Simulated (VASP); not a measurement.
# TiSn11O24 (a cell with a defect) in VASP: single point with PBE

Aim: the single point of TiSn11O24 (a cell with a defect) with PBE.

All numbers are computed with VASP 6.6.1; they aren't measurements. Logs are shortened: lines on timing, memory, paths and dates and some standing lists are left out, and cuts for length are marked.

## Step 1: The cell of the first run

The cell holds a defect, 36 atoms: a = 6.701 Å, b = 6.701 Å, c = 9.559 Å, α = 90.00°, β = 90.00°, γ = 90.00°.

## Step 2: Single point, PBE

The input, INCAR:

```
SYSTEM = TiSn11O24
PREC = Accurate ; ENCUT = 520
EDIFF = 1E-6 ; ISMEAR = -1
SIGMA = 0.01 ; LREAL = Auto
LASPH = .TRUE. ; NELM = 80
ALGO = Normal ; ISIF = 2
LWAVE = .FALSE. ; LCHARG = .FALSE.
GGA = PE ; NBANDS = 179
```

The input, KPOINTS:

```
regular mesh
0
G
  3 3 2
  0 0 0
```

The input, POSCAR:

```
TiSn11O24
1.0
    4.7380000000      4.7380000000      0.0000000000
   -4.7380000000      4.7380000000      0.0000000000
    0.0000000000      0.0000000000      9.5595000000
Ti Sn O
1 11 24
Direct
    0.0000000000      0.0000000000      0.0000000000
    0.0000000000      0.0000000000      0.3301265491
    0.0000000000      0.0000000000      0.6698734509
    0.5000000000      0.5000000000      0.0000000000
    0.5000000000      0.5000000000      0.3329071022
    0.5000000000      0.5000000000      0.6670928978
    0.5000000000      0.0000000000      0.1640386501
    0.5000000000      0.0000000000      0.5000000000
    0.5000000000      0.0000000000      0.8359613499
    0.0000000000      0.5000000000      0.1650730428
    0.0000000000      0.5000000000      0.5000000000
    0.0000000000      0.5000000000      0.8349269572
    0.2977521405      0.0000000000      0.0000000000
    0.3053571531      0.0000000000      0.3320633451
    0.3053571531      0.0000000000      0.6679366549
    0.8041909678      0.5000000000      0.0000000000
    0.8059403699      0.5000000000      0.3322141002
    0.8059403699      0.5000000000      0.6677858998
    0.5000000000      0.3052046723      0.1663733275
    0.5000000000      0.3055451736      0.5000000000
    0.5000000000      0.3052046723      0.8336266725
    0.0000000000      0.8099048895      0.1576450289
    0.0000000000      0.8061221414      0.5000000000
    0.0000000000      0.8099048895      0.8423549711
    0.7022478595      0.0000000000      0.0000000000
    0.6946428469      0.0000000000      0.3320633451
    0.6946428469      0.0000000000      0.6679366549
    0.1958090322      0.5000000000      0.0000000000
    0.1940596301      0.5000000000      0.3322141002
    0.1940596301      0.5000000000      0.6677858998
    0.5000000000      0.6947953277      0.1663733275
    0.5000000000      0.6944548264      0.5000000000
    0.5000000000      0.6947953277      0.8336266725
    0.0000000000      0.1900951105      0.1576450289
    0.0000000000      0.1938778586      0.5000000000
    0.0000000000      0.1900951105      0.8423549711
```

Potentials or basis: VASP PAW PBE potentials, release 64 (Ti_sv, Sn_d, O).

On the command line:

```sh
$ cat potpaw_PBE.64/Ti_sv/POTCAR potpaw_PBE.64/Sn_d/POTCAR potpaw_PBE.64/O/POTCAR > POTCAR
$ mpirun -np 1 vasp_std > vasp.out
```

OUTCAR:

```text
SYSTEM = TiSn11O24
   PREC = Accurate
   ENCUT = 520
   EDIFF = 1E-6
   ISMEAR = -1
   LREAL = Auto
   LASPH = .TRUE.
   NELM = 80
   ISIF = 2
   GGA = PE

 ion  position               nearest neighbor table
   1  0.000  0.000  0.000-  22 1.97  24 1.97  34 1.97  36 1.97  13 2.00  25 2.00   2 3.16   3 3.16

   2  0.000  0.000  0.330-  14 2.05  26 2.05  23 2.08  35 2.08  34 2.08  22 2.08   1 3.16   3 3.25
                            10 3.70  10 3.70   7 3.71   7 3.71   8 3.72  11 3.72  11 3.72   8 3.72
   3  0.000  0.000  0.670-  15 2.05  27 2.05  23 2.08  35 2.08  24 2.08  36 2.08   1 3.16   2 3.25
                            12 3.70  12 3.70   9 3.71   9 3.71  11 3.72  11 3.72   8 3.72   8 3.72
   4  0.500  0.500  0.000-  16 2.04  28 2.04  21 2.06  19 2.06  31 2.06  33 2.06   5 3.18   6 3.18
                             7 3.70   9 3.70   7 3.70   9 3.70  10 3.70  12 3.70  10 3.70  12 3.70
   5  0.500  0.500  0.333-  17 2.05  29 2.05  19 2.06  31 2.06  20 2.06  32 2.06   4 3.18   6 3.19
                             8 3.71  11 3.71   8 3.71  11 3.71  10 3.71  10 3.71   7 3.72   7 3.72
   6  0.500  0.500  0.667-  18 2.05  30 2.05  21 2.06  33 2.06  32 2.06  20 2.06   4 3.18   5 3.19
                             8 3.71  11 3.71   8 3.71  11 3.71  12 3.71  12 3.71   9 3.72   9 3.72
   7  0.500  0.000  0.164-  19 2.05  31 2.05  26 2.07  14 2.07  13 2.07  25 2.07   9 3.14   8 3.21
                             4 3.70   4 3.70   2 3.71   2 3.71   5 3.72   5 3.72
   8  0.500  0.000  0.500-  20 2.05  32 2.05  14 2.07  26 2.07  27 2.07  15 2.07   7 3.21   9 3.21
                             5 3.71   6 3.71   5 3.71   6 3.71   2 3.72   3 3.72   2 3.72   3 3.72
   9  0.500  0.000  0.836-  21 2.05  33 2.05  27 2.07  15 2.07  13 2.07  25 2.07   7 3.14   8 3.21
[... 29 lines left out ...]
  35  0.000  0.194  0.500-  11 2.05   3 2.08   2 2.08
  36  0.000  0.190  0.842-   1 1.97  12 2.08   3 2.08

  LATTYP: Found a simple tetragonal cell.
 ALAT       =     6.7005438585
 C/A-ratio  =     1.4266752374

  Lattice vectors:

 A1 = (   4.7380000000,   4.7380000000,   0.0000000000)
 A2 = (  -4.7380000000,   4.7380000000,   0.0000000000)
 A3 = (   0.0000000000,   0.0000000000,   9.5595000000)

Analysis of symmetry for initial positions (statically):
=====================================================================
 Subroutine PRICEL returns:
 Original cell was already a primitive cell.

 Routine SETGRP: Setting up the symmetry group for a
 simple tetragonal supercell.

 Subroutine GETGRP returns: Found  8 space group operations
 (whereof  8 operations were pure point group operations)
 out of a pool of 16 trial point group operations.

The static configuration has the point symmetry D_2h.

Analysis of symmetry for dynamics (positions and initial velocities):
=====================================================================
 Subroutine PRICEL returns:
[... 173 lines left out ...]
   EMIN   =  10.00;   EMAX   =-10.00  energy-range for DOS
   EFERMI =   0.00;   METHOD = LEGACY
   ISMEAR =    -1;   SIGMA  =   0.01  broadening in eV -4-tet -1-fermi 0-gaus
   EFERMI_NEDOS =   21; number of points for ismear=-14 and -15
   IALGO  =     38    algorithm
   IMIX   =      4    mixing-type and parameters
     AMIX     =   0.40;   BMIX     =  1.00
     AMIX_MAG =   1.60;   BMIX_MAG =  1.00
  volume/ion in A,a.u.               =      11.92        80.45
  Fermi-wavevector in a.u.,A,eV,Ry     =   1.468848  2.775721 29.354781  2.157516
  Thomas-Fermi vector in A             =   2.584297
   LORBIT       =      0    0 simple, 1 ext, 2 COOP (PROOUT), +10 PAW based schemes
   GGA     = PE    functional components
   LHFCALC =     F    Hartree Fock is set to
   AEXX    =    0.0000 exact exchange contribution
   IVDW    =     0    specifies the selected vdW correction
   LEPSILON=     F    determine dielectric tensor
   LRPA    =     F    only Hartree local field effects (RPA)
 non-spin polarized calculation
  energy-cutoff  :      520.00
  volume of cell :      429.20
 maximum number of plane-waves:     11628
 NGX is ok and might be reduce to    50

 number of electron     310.0000033 magnetization

 Free energy of the ion-electron system (eV)
  ---------------------------------------------------
  ext. energy  EPLUGINS =         0.00000000
  ---------------------------------------------------
  free energy    TOTEN  =      -231.23220497 eV

  energy without entropy =     -231.23220497  energy(sigma->0) =     -231.23220497

 E-fermi :   6.2879     XC(G=0): -11.2166

 val. band max:        5.9636922130   @ k =   0.0000   0.0000   0.0000
 cond. band min:       7.4186857673   @ k =   0.0000   0.0000   0.0000
 fundamental gap:      1.4549935543
 Fermi energy:         6.2878709405

 k-point     1 :       0.0000    0.0000    0.0000
  band No.  band energies     occupation
      1     -50.8876      2.00000
      2     -27.1842      2.00000
      3     -27.1269      2.00000
      4     -27.0247      2.00000
      5     -15.1785      2.00000
      6     -14.9298      2.00000
[... 1349 lines left out ...]
    166      11.7422      0.00000
    167      11.7979      0.00000
 [bands above 167 left out]

------------------------ aborting loop because EDIFF is reached ----------------------------------------

  FORCE on cell =-STRESS in cart. coord.  units (eV):
  Direction    XX          YY          ZZ          XY          YZ          ZX
  --------------------------------------------------------------------------------------
  -------------------------------------------------------------------------------------
  Total       21.8171663     21.8171663     25.1145460     -0.2689496      0.0000000      0.0000000
  in kB       81.4429766     81.4429766     93.7520188     -1.0039825      0.0000000      0.0000000
  external PRESSURE =      85.5459907 kB  Pullay stress =       0.0000000 kB

 VOLUME and BASIS-vectors are now :
 -----------------------------------------------------------------------------
  energy-cutoff  :      520.00
  volume of cell :      429.20
      direct lattice vectors                 reciprocal lattice vectors
     4.738000000  4.738000000  0.000000000     0.105529759  0.105529759  0.000000000
    -4.738000000  4.738000000  0.000000000    -0.105529759  0.105529759  0.000000000
     0.000000000  0.000000000  9.559500000     0.000000000  0.000000000  0.104607982

 POSITION                                       TOTAL-FORCE (eV/Angst)
 -----------------------------------------------------------------------------------
      0.00000      0.00000      0.00000        -0.000000     -0.000000      0.000000
      0.00000      0.00000      3.15584        -0.000000     -0.000000      0.002404
      0.00000      0.00000      6.40366        -0.000000     -0.000000     -0.002404
      0.00000      4.73800      0.00000        -0.000000     -0.000000      0.000000
      0.00000      4.73800      3.18243        -0.000000     -0.000000      0.003396
      0.00000      4.73800      6.37707        -0.000000     -0.000000     -0.003396
[... 28 lines left out ...]
     -0.91859      0.91859      4.77975        -0.009523      0.009523      0.000000
     -0.90067      0.90067      8.05249        -0.008736      0.008736      0.002637
 -----------------------------------------------------------------------------------
    total drift:                               -0.000000      0.000000     -0.000000

  FREE ENERGIE OF THE ION-ELECTRON SYSTEM (eV)
  ---------------------------------------------------
  free  energy   TOTEN  =      -231.2322049670 eV

  energy  without entropy=     -231.2322049670  energy(sigma->0) =     -231.23220497
```

OSZICAR:

```text
N       E                     dE             d eps       ncg     rms          rms(c)
DAV:   1     0.645402887601E+04    0.64540E+04   -0.12610E+05  3008   0.272E+03
DAV:   2     0.144878953793E+04   -0.50052E+04   -0.48120E+04  2864   0.880E+02
DAV:   3    -0.635446355787E+02   -0.15123E+04   -0.14163E+04  3108   0.348E+02
DAV:   4    -0.263986923899E+03   -0.20044E+03   -0.19704E+03  3424   0.136E+02
DAV:   5    -0.273948443554E+03   -0.99615E+01   -0.98632E+01  3664   0.297E+01    0.429E+01
DAV:   6    -0.229893642734E+03    0.44055E+02   -0.18327E+02  4448   0.783E+01    0.144E+01
DAV:   7    -0.231562873499E+03   -0.16692E+01   -0.25607E+01  3656   0.147E+01    0.105E+01
DAV:   8    -0.231265471253E+03    0.29740E+00   -0.15201E+00  3632   0.650E+00    0.539E+00
DAV:   9    -0.231257923526E+03    0.75477E-02   -0.82475E-01  3488   0.322E+00    0.129E+00
DAV:  10    -0.231229885783E+03    0.28038E-01   -0.20203E-01  4320   0.227E+00    0.574E-01
DAV:  11    -0.231232111030E+03   -0.22252E-02   -0.26496E-02  3232   0.629E-01    0.245E-01
DAV:  12    -0.231232116545E+03   -0.55156E-05   -0.38850E-03  3864   0.296E-01    0.108E-01
DAV:  13    -0.231232159689E+03   -0.43144E-04   -0.64396E-04  3752   0.938E-02    0.493E-02
DAV:  14    -0.231232203461E+03   -0.43771E-04   -0.16127E-04  4000   0.666E-02    0.346E-02
DAV:  15    -0.231232204795E+03   -0.13341E-05   -0.39400E-05  3528   0.281E-02    0.106E-02
DAV:  16    -0.231232204993E+03   -0.19807E-06   -0.10319E-05  3664   0.150E-02    0.781E-03
DAV:  17    -0.231232204967E+03    0.25932E-07   -0.21425E-06  2216   0.704E-03
   1 F= -.23123220E+03 E0= -.23123220E+03  d E =-.313189E-15
```

stdout:

```text
POSCAR found type information on POSCAR TiSnO
 POSCAR found :  3 types and      36 ions
 scaLAPACK will be used
 LDA part: xc-table for (Slater+PW92), standard interpolation
 POSCAR, INCAR and KPOINTS ok, starting setup
 FFT: planning ... GRIDC
 FFT: planning ... GRID_SOFT
 FFT: planning ... GRID
 WAVECAR not read
 entering main loop
```

Wall time 18 min (1 thread of Oxide Virtual Turin-like, shared host); peak memory 0.63 GiB.

Results:

```yaml
Free_energy: -231.2322 eV
Pressure: 8.6 GPa
Largest_force: 0.020 eV/Å
Band_gap_on_the_k_mesh: 1.46 eV
```

Forces in eV/Å, atoms in the order of the input:
```
Ti   0.000  0.000  0.000
Sn   0.000  0.000  0.002
Sn   0.000  0.000 -0.002
Sn   0.000  0.000  0.000
Sn   0.000  0.000  0.003
Sn   0.000  0.000 -0.003
Sn   0.000  0.000 -0.007
Sn   0.000  0.000  0.000
Sn   0.000  0.000  0.007
Sn   0.000  0.000 -0.011
Sn   0.000  0.000  0.000
Sn   0.000  0.000  0.011
O   -0.010 -0.010  0.000
O   -0.011 -0.011 -0.001
O   -0.011 -0.011  0.001
O   -0.014 -0.014  0.000
O   -0.011 -0.011 -0.003
O   -0.011 -0.011  0.003
O    0.014 -0.014  0.002
O    0.011 -0.011  0.000
O    0.014 -0.014 -0.002
O    0.009 -0.009 -0.003
O    0.010 -0.010  0.000
O    0.009 -0.009  0.003
O    0.010  0.010  0.000
O    0.011  0.011 -0.001
O    0.011  0.011  0.001
O    0.014  0.014  0.000
O    0.011  0.011 -0.003
O    0.011  0.011  0.003
O   -0.014  0.014  0.002
O   -0.011  0.011  0.000
O   -0.014  0.014 -0.002
O   -0.009  0.009 -0.003
O   -0.010  0.010  0.000
O   -0.009  0.009  0.003
```

Caveat: spin-orbit coupling is left out, which moves the levels of the heavy elements.
